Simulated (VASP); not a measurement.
Set up this calculation in VASP 6.6.1, as the native input.

```yaml
Task: single point
Functional: PBEsol
Potentials_or_basis: VASP PAW PBE potentials, release 64 (Na_pv, Se, Sc_sv)
Cutoff: 520 eV
k_mesh: 2 × 2 × 2
Occupations: fermi-dirac, width 0.19 eV
Spin: no spin polarisation
Dipole_correction: no
Further_INCAR_settings: LREAL = Auto; ALGO = Normal; EDIFF = 1e-07; NBANDS = 74
```

The structure of NaScSe2 lies in POSCAR:

```
NaScSe2
1.0
    8.0082560000      0.0000000000      0.0000000000
    0.0000000000      8.0082560000      0.0000000000
    0.0000000000      0.0000000000      5.4269190000
Na Se Sc
4 8 4
Direct
   -0.0108188350     -0.0074484382      0.0098980656
   -0.0081654483      0.4830820843     -0.0135962965
    0.5309729110     -0.0022525504      0.0004544015
    0.4959092217      0.5254762086      0.0020573368
   -0.0001942995      0.0117708525      0.5274795883
    0.2546869131      0.2339340800      0.0208763020
    0.0004921171      0.4765871620      0.4890371498
    0.2520425171      0.7566962145     -0.0110482578
    0.4814834840     -0.0058793076      0.4976796226
    0.7454716732      0.2585961288     -0.0059503376
    0.4995231171      0.5028772806      0.4916452595
    0.7588469949      0.7586455778      0.0115677054
    0.2348294061      0.2629182933      0.4882648884
    0.2564180016      0.7484623369      0.4898670866
    0.7487436715      0.2537542506      0.4926121064
    0.7441507864      0.7447966199      0.4870422794
```

One way to write it, as run:

INCAR

```
SYSTEM = NaScSe2
ALGO = Normal
EDIFF = 1E-7
ENCUT = 520
GGA = PS
ISIF = 2
ISMEAR = -1
LASPH = .TRUE.
LCHARG = .FALSE.
LREAL = Auto
LWAVE = .FALSE.
NBANDS = 74
NELM = 80
PREC = Accurate
SIGMA = 0.19
```

KPOINTS

```
k-points
0
G
  2 2 2
  0 0 0
```

Potentials or basis: VASP PAW PBE potentials, release 64 (Na_pv, Se, Sc_sv).

Command:

```console
$ cat potpaw_PBE.64/Na_pv/POTCAR potpaw_PBE.64/Se/POTCAR potpaw_PBE.64/Sc_sv/POTCAR > POTCAR
$ mpirun -np 1 vasp_std > vasp.out
```

It gave:

The pressure is 0.0 GPa. The largest force is 1.269 eV/Å and the band gap on the k mesh is 0.11 eV (least direct gap 0.14 eV).

Caveat: the k points lie up to 0.58 Å⁻¹ apart; the smearing spreads over this small gap; the atoms stand as in a frame of molecular dynamics; semilocal functionals underestimate gaps, and a narrow one can read as zero; the PAW data sets were made with another functional, which shifts forces and pressure a little.

Wall time 19 min on 1 thread of Intel Xeon 8259CL, on a shared host, peak memory 0.43 GiB.
